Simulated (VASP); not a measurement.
SiO: relaxation of cell and atoms with PBE

The system is SiO.

```
Si O
1.0
     2.96415    0.00000    0.00000
    -1.48207    2.56703    0.00000
     0.00000    0.00000    7.88532
Si O
2 2
Cartesian
  0.0000 1.7114 1.9713
  1.4821 0.8557 5.9140
  0.0000 1.7114 5.9140
  1.4821 0.8557 1.9713
```

```
Program                : VASP 6.6.1
Task                   : relaxation of cell and atoms
Functional             : PBE
Potentials or basis    : VASP PAW PBE potentials, release 64 (Si, O)
Cutoff                 : 600 eV
k mesh                 : 6 × 6 × 2
Occupations            : gaussian, width 0.1 eV
Spin                   : no spin polarisation
Dipole correction      : no
Further INCAR settings : ALGO = Normal; EDIFF = 1e-06; IBRION = 2; EDIFFG = -0.04; NSW = 90; ISIF = 3
```

The relaxed volume is 16.55 Å³/atom. The relaxed cell is a = 3.434 Å, b = 3.434 Å, c = 6.481 Å, α = 90.00°, β = 90.00°, γ = 120.00° and the space group after relaxing (to 0.1 Å) is P6_3/mmc (No. 194). The energy gained by relaxing is 585.3 meV/atom, the ionic steps are 15 and the pressure after relaxing is 0.3 GPa. The band gap on the k mesh is 0.19 eV (least direct gap 0.29 eV).

Step by step:
```csv
step,energy change (eV),largest force (eV/Å),pressure (GPa),volume (Å³)
1,0.0000,0.0000,30.28,60.00
2,-2.0061,0.0000,-7.27,86.69
3,-2.3092,0.0000,0.42,77.36
4,-2.3115,0.0000,-0.24,78.07
5,-2.3126,0.0000,-0.20,77.76
6,-2.3158,0.0000,-0.10,76.85
7,-2.3215,0.0000,0.12,75.02
8,-2.3298,0.0000,0.77,71.40
9,-2.3149,0.0000,2.98,64.24
10,-2.3312,0.0000,1.07,70.13
11,-2.3318,0.0000,1.03,70.04
12,-2.3334,0.0000,0.99,69.79
13,-2.3363,0.0000,0.87,69.29
14,-2.3404,0.0000,0.69,68.28
15,-2.3412,0.0000,0.35,66.20
```

Final structure:
```
Si O
1.0
     3.43445    0.00000    0.00000
    -1.71722    2.97432    0.00000
     0.00000    0.00000    6.48072
Si O
2 2
Direct
  0.33333 0.66667 0.25000
  0.66667 0.33333 0.75000
  0.33333 0.66667 0.75000
  0.66667 0.33333 0.25000
```

Levels at points of the mesh, in eV from the valence-band top:
```tsv
k point	band 8	band 9	band 10	band 11	band 12	band 13
(0.00, 0.00, 0.00)	-5.85	-4.86	-4.37	1.09	3.25	3.71
(0.50, 0.00, 0.00)	-4.77	-1.92	-1.32	0.30	0.71	1.71
(0.00, 0.00, 0.50)	-6.27	-4.36	-4.36	1.47	1.47	3.84
(0.50, 0.00, 0.50)	-5.06	-1.63	-1.63	0.19	0.19	2.60
```

Wall time 59 s on 1 thread of Intel(R) Xeon(R) 6975P-C (Granite Rapids), on a shared host, peak memory 0.18 GiB.

Caveat: a cell axis changed by over 15 % at a fixed basis, so the end point is rough. A k mesh can miss the band edges.
